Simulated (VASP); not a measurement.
Here is a VASP 6.6.1 calculation.

The input INCAR:

```
PREC = Accurate
ENCUT = 600
EDIFF = 1E-7
ISMEAR = 0
SIGMA = 0.15
LREAL = F
LASPH = T
NELM = 150
ALGO = Normal
ISIF = 3
LWAVE = F
LCHARG = F
ISPIN = 2
MAGMOM = 4 4 0 0 0 0 0 0 0 0 0 0 0 0
LORBIT = 11
LMAXMIX = 4
GGA = PE
IBRION = 2
NSW = 36
EDIFFG = -0.08
```

The input KPOINTS:

```
Automatic mesh
0
Gamma
  2 2 2
```

The input POSCAR:

```
FePb2O4
1.0
    0.0000000000      4.7050000000      4.7050000000
    4.7050000000      0.0000000000      4.7050000000
    4.7050000000      4.7050000000      0.0000000000
Fe Pb O
2 4 8
Direct
    0.5000000000      0.5000000000      0.5000000000
    0.7500000000      0.7500000000      0.7500000000
    0.1250000000      0.1250000000      0.6250000000
    0.1250000000      0.1250000000      0.1250000000
    0.1250000000      0.6250000000      0.1250000000
    0.6250000000      0.1250000000      0.1250000000
    0.8990000000      0.3670000000      0.3670000000
    0.3670000000      0.3670000000      0.8990000000
    0.3670000000      0.8990000000      0.3670000000
    0.3670000000      0.3670000000      0.3670000000
    0.8830000000      0.8830000000      0.3510000000
    0.8830000000      0.3510000000      0.8830000000
    0.3510000000      0.8830000000      0.8830000000
    0.8830000000      0.8830000000      0.8830000000
```

Potentials or basis: VASP PAW PBE potentials, release 64 (Fe, Pb_d, O).

The run is started by

```sh
$ cat potpaw_PBE.64/Fe/POTCAR potpaw_PBE.64/Pb_d/POTCAR potpaw_PBE.64/O/POTCAR > POTCAR
$ mpirun -np 1 vasp_std > vasp.out
```

Question: Estimate the space group after relaxing (to 0.1 Å).

Answer: Fd-3m (No. 227).

Question: Estimate the relaxed cell.

Answer: a = 6.782 Å, b = 6.782 Å, c = 6.782 Å, α = 60.00°, β = 60.00°, γ = 60.00°.

Forces on the atoms (eV/Å):
```
Fe   0.000  0.000  0.000
Fe   0.000  0.000  0.000
Pb   0.000  0.000  0.000
Pb   0.000  0.000  0.000
Pb   0.000  0.000  0.000
Pb   0.000  0.000  0.000
O    0.014 -0.014 -0.014
O   -0.014 -0.014  0.014
O   -0.014  0.014 -0.014
O    0.014  0.014  0.014
O    0.014  0.014 -0.014
O    0.014 -0.014  0.014
O   -0.014  0.014  0.014
O   -0.014 -0.014 -0.014
```

Caveat: the k points lie up to 0.57 Å⁻¹ apart in the final cell; the run started ferromagnetic, and an antiferromagnetic order may lie lower in energy.

The PBE cell relaxation behind this (14 atoms in its input) needed 37 min on one MPI rank of Intel Xeon 8259CL. The host was shared, so the time is rough.
